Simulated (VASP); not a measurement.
Here is a VASP 6.6.1 calculation.

Contents of INCAR:

```
SYSTEM = Zn4SeO3
ALGO = Normal ; EDIFF = 1E-6
ENCUT = 600 ; GGA = PE
GGA_COMPAT = .False. ; ISIF = 2
ISMEAR = 0 ; LASPH = .True.
LCHARG = .False. ; LREAL = .False.
LWAVE = .False. ; NBANDS = 46
NELM = 120 ; PREC = Accurate
SIGMA = 0.15
```

KPOINTS

```
k-points
0
Gamma
  3 3 3
  0 0 0
```

The input POSCAR:

```
Zn4SeO3
1.0
    4.8799638783      0.0000000000      0.0000000000
    0.0000000000      4.8799638783      0.0000000000
    0.0000000000      0.0000000000      4.8799638783
Zn Se O
4 1 3
Direct
    0.2781125317      0.2781125317      0.2781125317
    0.7218874683      0.2781125317      0.7218874683
    0.7218874683      0.7218874683      0.2781125317
    0.2781125317      0.7218874683      0.7218874683
    0.0000000000      0.0000000000      0.0000000000
    0.5000000000      0.0000000000      0.5000000000
    0.0000000000      0.5000000000      0.5000000000
    0.5000000000      0.5000000000      0.0000000000
```

Potentials or basis: VASP PAW PBE potentials, release 64 (Zn, Se, O).

Launch:

```bash
$ cat potpaw_PBE.64/Zn/POTCAR potpaw_PBE.64/Se/POTCAR potpaw_PBE.64/O/POTCAR > POTCAR
$ mpirun -np 1 vasp_std > vasp.out
```

(1) What does it give for the largest force?

(2) What does it give for the band gap on the k mesh?

## Answers

(1) 0.014 eV/Å.

(2) zero (filled and empty bands touch).

Caveat: the k points lie up to 0.43 Å⁻¹ apart; semilocal functionals underestimate gaps, and a narrow one can read as zero.

Timing: the PBE single point behind this (8 atoms in its input) took 84 s on one MPI rank of Intel Xeon (Emerald Rapids). The host was shared with other jobs.
